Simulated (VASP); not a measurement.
# BaTe (Fm-3m) in VASP: a series of runs

Runs on BaTe. Level: r2SCAN. Tasks: single point.

All numbers are computed with VASP 6.6.1; they aren't measurements. Logs are shortened: lines on timing, memory, paths and dates and some standing lists are left out, and cuts for length are marked.

## 1. The cell of the first run

It takes space group Fm-3m (No. 225, cubic). The conventional cell has a = 7.067 Å, b = 7.067 Å, c = 7.067 Å, α = 90.00°, β = 90.00°, γ = 90.00°. Within 4.6 Å of Ba (site symmetry m-3m) lie 6 Te at 3.53 Å. Te (site symmetry m-3m) has 6 Ba at 3.53 Å within 4.6 Å.

## 2. Single point, r2SCAN

Contents of POSCAR:

```
BaTe
1.0
    0.0000000000      3.5333946272      3.5333946272
    3.5333946272      0.0000000000      3.5333946272
    3.5333946272      3.5333946272      0.0000000000
Ba Te
1 1
Direct
    0.0000000000      0.0000000000      0.0000000000
    0.5000000000      0.5000000000      0.5000000000
```

Contents of INCAR.step1:

```
SYSTEM = BaTe
PREC = Accurate
ENCUT = 520
ISMEAR = -1
SIGMA = 0.02
LREAL = .FALSE.
LASPH = .TRUE.
NELM = 60
NBANDS = 15
GGA = PE
ALGO = Normal
EDIFF = 1E-4
LWAVE = .TRUE.
LCHARG = .FALSE.
```

Contents of INCAR.step2:

```
SYSTEM = BaTe
PREC = Accurate
ENCUT = 520
EDIFF = 1E-6
ISMEAR = -1
SIGMA = 0.02
LREAL = .FALSE.
LASPH = .TRUE.
NELM = 60
ALGO = Normal
ISIF = 2
LWAVE = .FALSE.
LCHARG = .FALSE.
METAGGA = R2SCAN
LMIXTAU = .TRUE.
NBANDS = 15
ISTART = 1
```

Contents of KPOINTS:

```
regular mesh
0
G
  6 6 6
  0 0 0
```

Potentials or basis: VASP PAW PBE potentials, release 64 (Ba_sv, Te).

On the command line:

```bash
$ cat potpaw_PBE.64/Ba_sv/POTCAR potpaw_PBE.64/Te/POTCAR > POTCAR
$ cp INCAR.step1 INCAR
$ mpirun -np 1 vasp_std > vasp.out
$ cp INCAR.step2 INCAR
$ mpirun -np 1 vasp_std > vasp.out
```

OUTCAR:

```text
SYSTEM = BaTe
   PREC = Accurate
   ENCUT = 520
   EDIFF = 1E-6
   ISMEAR = -1
   LREAL = .FALSE.
   LASPH = .TRUE.
   NELM = 60
   ISIF = 2
   METAGGA = R2SCAN
   ISTART = 1

 ion  position               nearest neighbor table
   1  0.000  0.000  0.000-   2 3.53   2 3.53   2 3.53   2 3.53   2 3.53   2 3.53
   2  0.500  0.500  0.500-   1 3.53   1 3.53   1 3.53   1 3.53   1 3.53   1 3.53

  LATTYP: Found a face centered cubic cell.
 ALAT       =     7.0667892544

  Lattice vectors:

 A1 = (   0.0000000000,   3.5333946272,   3.5333946272)
 A2 = (   3.5333946272,   0.0000000000,   3.5333946272)
 A3 = (   3.5333946272,   3.5333946272,   0.0000000000)

Analysis of symmetry for initial positions (statically):
=====================================================================
 Subroutine PRICEL returns:
 Original cell was already a primitive cell.

 Routine SETGRP: Setting up the symmetry group for a
 face centered cubic supercell.

 Subroutine GETGRP returns: Found 48 space group operations
 (whereof 48 operations were pure point group operations)
 out of a pool of 48 trial point group operations.

The static configuration has the point symmetry O_h .

Analysis of symmetry for dynamics (positions and initial velocities):
=====================================================================
 Subroutine PRICEL returns:
 Original cell was already a primitive cell.

 Routine SETGRP: Setting up the symmetry group for a
 face centered cubic supercell.

 Subroutine GETGRP returns: Found 48 space group operations
 (whereof 48 operations were pure point group operations)
 out of a pool of 48 trial point group operations.

The dynamic configuration has the point symmetry O_h .

 Subroutine INISYM returns: Found 48 space group operations
 (whereof 48 operations are pure point group operations),
 and found     1 'primitive' translations

----------------------------------------------------------------------------------------

                                     Primitive cell

  volume of cell :      88.2280

  direct lattice vectors                    reciprocal lattice vectors
     0.000000000  3.533394627  3.533394627    -0.141506979  0.141506979  0.141506979
     3.533394627  0.000000000  3.533394627     0.141506979 -0.141506979  0.141506979
     3.533394627  3.533394627  0.000000000     0.141506979  0.141506979 -0.141506979

  length of vectors
     4.996974603  4.996974603  4.996974603     0.245097278  0.245097278  0.245097278
[... 80 lines left out ...]
   POTIM  = 0.5000    time-step for ionic-motion
   TEBEG  =    0.0;   TEEND  =   0.0 temperature during run
   PSTRESS=    0.0 pullay stress
   NELECT =      16.0000    total number of electrons
   NUPDOWN=      -1.0000    fix difference up-down
   EMIN   =  10.00;   EMAX   =-10.00  energy-range for DOS
   EFERMI =   0.00;   METHOD = LEGACY
   ISMEAR =    -1;   SIGMA  =   0.02  broadening in eV -4-tet -1-fermi 0-gaus
   EFERMI_NEDOS =   21; number of points for ismear=-14 and -15
   IALGO  =     38    algorithm
   IMIX   =      4    mixing-type and parameters
     AMIX     =   0.40;   BMIX     =  1.00
     AMIX_MAG =   1.60;   BMIX_MAG =  1.00
  volume/ion in A,a.u.               =      44.11       297.70
  Fermi-wavevector in a.u.,A,eV,Ry     =   0.926643  1.751102 11.682890  0.858668
  Thomas-Fermi vector in A             =   2.052628
   LORBIT       =      0    0 simple, 1 ext, 2 COOP (PROOUT), +10 PAW based schemes
   METAGGA = R2SCAN    functional components
   LHFCALC =     F    Hartree Fock is set to
   AEXX    =    0.0000 exact exchange contribution
   IVDW    =     0    specifies the selected vdW correction
   LEPSILON=     F    determine dielectric tensor
   LRPA    =     F    only Hartree local field effects (RPA)
 non-spin polarized calculation
  energy-cutoff  :      520.00
  volume of cell :       88.23
 maximum number of plane-waves:      2421
 NGX is ok and might be reduce to    40

 number of electron      16.0000000 magnetization

 Free energy of the ion-electron system (eV)
  ---------------------------------------------------
  ext. energy  EPLUGINS =         0.00000000
  ---------------------------------------------------
  free energy    TOTEN  =       -56.02852727 eV

  energy without entropy =      -56.02852727  energy(sigma->0) =      -56.02852727

 E-fermi :   2.3327     XC(G=0):  -8.5104

 val. band max:        1.8881108100   @ k =   0.0000   0.0000   0.0000
 cond. band min:       3.8211604078   @ k =   0.5000   0.5000   0.0000
 fundamental gap:      1.9330495978
 Fermi energy:         2.3326734652

 k-point     1 :       0.0000    0.0000    0.0000
  band No.  band energies     occupation
      1     -25.9995      2.00000
      2     -10.7208      2.00000
      3     -10.7208      2.00000
      4     -10.7208      2.00000
      5      -7.8632      2.00000
      6       1.8881      2.00000
      7       1.8881      2.00000
      8       1.8881      2.00000
      9       5.2461      0.00000
     10       5.2461      0.00000
     11       5.2461      0.00000
     12       5.3530      0.00000
     13       5.9043      0.00000
     14       5.9043      0.00000
[... 257 lines left out ...]
      2     -10.8792      2.00000
      3     -10.8411      2.00000
      4     -10.8236      2.00000
      5      -7.5142      2.00000
      6       0.8318      2.00000
      7       0.8532      2.00000
      8       1.1550      2.00000
      9       4.8396      0.00000
     10       6.8559      0.00000
     11       7.1048      0.00000
     12       7.6821      0.00000
     13       8.0627      0.00000
     14       8.8976      0.00000
     15      10.4499      0.00000

------------------------ aborting loop because EDIFF is reached ----------------------------------------

  FORCE on cell =-STRESS in cart. coord.  units (eV):
  Direction    XX          YY          ZZ          XY          YZ          ZX
  --------------------------------------------------------------------------------------
  -------------------------------------------------------------------------------------
  Total        0.1502515      0.1502515      0.1502515      0.0000000      0.0000000     -0.0000000
  in kB        2.7284940      2.7284940      2.7284940      0.0000000      0.0000000     -0.0000000
  external PRESSURE =       2.7284940 kB  Pullay stress =       0.0000000 kB

 VOLUME and BASIS-vectors are now :
 -----------------------------------------------------------------------------
  energy-cutoff  :      520.00
  volume of cell :       88.23
      direct lattice vectors                 reciprocal lattice vectors
     0.000000000  3.533394627  3.533394627    -0.141506979  0.141506979  0.141506979
     3.533394627  0.000000000  3.533394627     0.141506979 -0.141506979  0.141506979
     3.533394627  3.533394627  0.000000000     0.141506979  0.141506979 -0.141506979

 POSITION                                       TOTAL-FORCE (eV/Angst)
 -----------------------------------------------------------------------------------
      0.00000      0.00000      0.00000        -0.000000     -0.000000      0.000000
      3.53339      3.53339      3.53339         0.000000      0.000000      0.000000
 -----------------------------------------------------------------------------------
    total drift:                                0.000000     -0.000000     -0.000000

  FREE ENERGIE OF THE ION-ELECTRON SYSTEM (eV)
  ---------------------------------------------------
  free  energy   TOTEN  =       -56.0285272684 eV

  energy  without entropy=      -56.0285272684  energy(sigma->0) =      -56.02852727
```

OUTCAR.step1:

```text
SYSTEM = BaTe
   PREC = Accurate
   ENCUT = 520
   ISMEAR = -1
   LREAL = .FALSE.
   LASPH = .TRUE.
[... 498 lines left out ...]
      0.00000      0.00000      0.00000        -0.000000     -0.000000      0.000000
      3.53339      3.53339      3.53339         0.000000      0.000000      0.000000
 -----------------------------------------------------------------------------------
    total drift:                                0.000000     -0.000000     -0.000000

  FREE ENERGIE OF THE ION-ELECTRON SYSTEM (eV)
  ---------------------------------------------------
  free  energy   TOTEN  =        -8.6283688367 eV

  energy  without entropy=       -8.6283688366  energy(sigma->0) =       -8.62836884
```

OSZICAR.step1:

```text
N       E                     dE             d eps       ncg     rms          rms(c)
DAV:   1     0.804442935968E+02    0.80444E+02   -0.61804E+03   480   0.882E+02
DAV:   2    -0.368307275225E+01   -0.84127E+02   -0.77283E+02   648   0.157E+02
DAV:   3    -0.859145994118E+01   -0.49084E+01   -0.48722E+01   628   0.397E+01
DAV:   4    -0.873137895778E+01   -0.13992E+00   -0.13984E+00   656   0.688E+00
DAV:   5    -0.873484602595E+01   -0.34671E-02   -0.34669E-02   637   0.928E-01    0.358E+00
DAV:   6    -0.861812976484E+01    0.11672E+00   -0.13673E-01   571   0.184E+00    0.235E+00
DAV:   7    -0.862069539737E+01   -0.25656E-02   -0.11105E-01   600   0.184E+00    0.834E-01
DAV:   8    -0.862778273900E+01   -0.70873E-02   -0.15510E-02   494   0.827E-01    0.200E-01
DAV:   9    -0.862811153465E+01   -0.32880E-03   -0.84564E-04   641   0.182E-01    0.689E-02
DAV:  10    -0.862835668603E+01   -0.24515E-03   -0.43508E-04   501   0.141E-01    0.256E-02
DAV:  11    -0.862836883666E+01   -0.12151E-04   -0.37799E-05   422   0.362E-02
   1 F= -.86283688E+01 E0= -.86283688E+01  d E =-.365959E-10
```

Wall time 1.8 min (1 thread of AMD EPYC 7R13 (Zen 3), shared host); peak memory 0.23 GiB.

What came out:

* Free energy: -56.0285 eV
* Pressure: 0.3 GPa
* Band gap on the k mesh: 1.93 eV (least direct gap 2.32 eV)

Levels at points of the mesh, in eV from the valence-band top:
```
           k point  band 5  band 6  band 7  band 8  band 9  band 10  band 11  band 12
(0.00, 0.00, 0.00)   -9.75    0.00    0.00    0.00    3.36     3.36     3.36     3.46
(0.50, 0.00, 0.00)   -9.05   -2.14   -1.06   -1.06    4.60     5.19     5.35     5.35
(0.50, 0.50, 0.00)   -9.54   -1.14   -0.39   -0.39    1.93     4.90     5.23     6.10
```

Caveat: the PAW data sets were made with another functional, which shifts forces and pressure a little; spin-orbit coupling is left out, which moves the levels of the heavy elements.

## 3. Single point, r2SCAN

POSCAR is that of step 2.

Contents of INCAR.step1:

```
PREC = Accurate
ENCUT = 520
ISMEAR = 0
SIGMA = 0.01
LREAL = F
LASPH = T
NELM = 80
NBANDS = 15
GGA = PE
ALGO = Normal
EDIFF = 1E-4
LWAVE = T
LCHARG = F
```

Contents of INCAR.step2:

```
PREC = Accurate
ENCUT = 520
EDIFF = 1E-6
ISMEAR = 0
SIGMA = 0.01
LREAL = F
LASPH = T
NELM = 80
ALGO = Normal
ISIF = 2
LWAVE = F
LCHARG = F
METAGGA = R2SCAN
LMIXTAU = T
NBANDS = 15
ISTART = 1
```

Contents of KPOINTS:

```
regular mesh
0
Gamma
  6 6 6
```

Potentials or basis: VASP PAW PBE potentials, release 64 (Ba_sv, Te).

On the command line:

```bash
$ cat potpaw_PBE.64/Ba_sv/POTCAR potpaw_PBE.64/Te/POTCAR > POTCAR
$ cp INCAR.step1 INCAR
$ mpirun -np 1 vasp_std > vasp.out
$ cp INCAR.step2 INCAR
$ mpirun -np 1 vasp_std > vasp.out
```

Run time: 1.8 min. Hardware: 1 thread of AMD EPYC 7R13 (Zen 3), shared host; peak memory 0.23 GiB.

Results (log left out):

- Free energy: -56.0285 eV
- Pressure: 0.3 GPa
- Band gap on the k mesh: 1.93 eV (least direct gap 2.32 eV)

Levels at points of the mesh, in eV from the valence-band top:
```tsv
k point	band 5	band 6	band 7	band 8	band 9	band 10	band 11	band 12
(0.00, 0.00, 0.00)	-9.75	0.00	0.00	0.00	3.36	3.36	3.36	3.46
(0.50, 0.00, 0.00)	-9.05	-2.14	-1.06	-1.06	4.60	5.19	5.35	5.35
(0.50, 0.50, 0.00)	-9.54	-1.14	-0.39	-0.39	1.93	4.90	5.23	6.10
```

Caveat: the PAW data sets were made with another functional, which shifts forces and pressure a little; spin-orbit coupling is left out, which moves the levels of the heavy elements.
